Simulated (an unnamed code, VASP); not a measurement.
## Ge in VASP and in the unnamed code

```xyz
6
Lattice="4.0133 0.0000 0.0000 -2.0066 3.4756 0.0000 0.0000 0.0000 23.3728" Properties=species:S:1:pos:R:3 pbc="T T T"
Ge    0.0000    0.0000    7.9687
Ge    0.0000    2.3171    8.7517
Ge    0.0000    2.3171   11.2831
Ge    2.0066    1.1585   12.0897
Ge    2.0066    1.1585   14.6211
Ge    0.0000    0.0000   15.4041
```

Alike in both runs: functional PBEsol; k mesh 7 × 7 × 1; occupations fermi-dirac, width 0.02 eV; no spin polarisation.

The unnamed code relaxed the structure, and its values are those at the end. VASP's run is a single point on that final structure, the one shown.

|  | VASP | unnamed code |
| --- | --- | --- |
| version | VASP 6.6.1 | unnamed code |
| potentials or method | VASP PAW PBE potentials, release 64 (Ge_d), cutoff 520 eV | all-electron LAPW, scalar-relativistic |

```csv
,VASP,unnamed code,unnamed code less VASP
rms of the force components (eV/Å),0.005,0.004,-0.0004
```

VASP's potentials were made for PBE, not for PBEsol. The unnamed code ran all-electron here, and VASP with PAW potentials.

How long it took:

- unnamed code: 52 s of wall time on 2 threads of an Intel Xeon 6975P-C (Granite Rapids), started by `dft run input.yaml --threads 2 --pin off --max-ram 4096MiB --backend cpu --events-out ev --progress --plain --runs-dir out`.

Each run was timed once on a shared host, so it is rough. The unnamed code's time covers its whole relaxation, of 2 steps. The unnamed code was a development build.
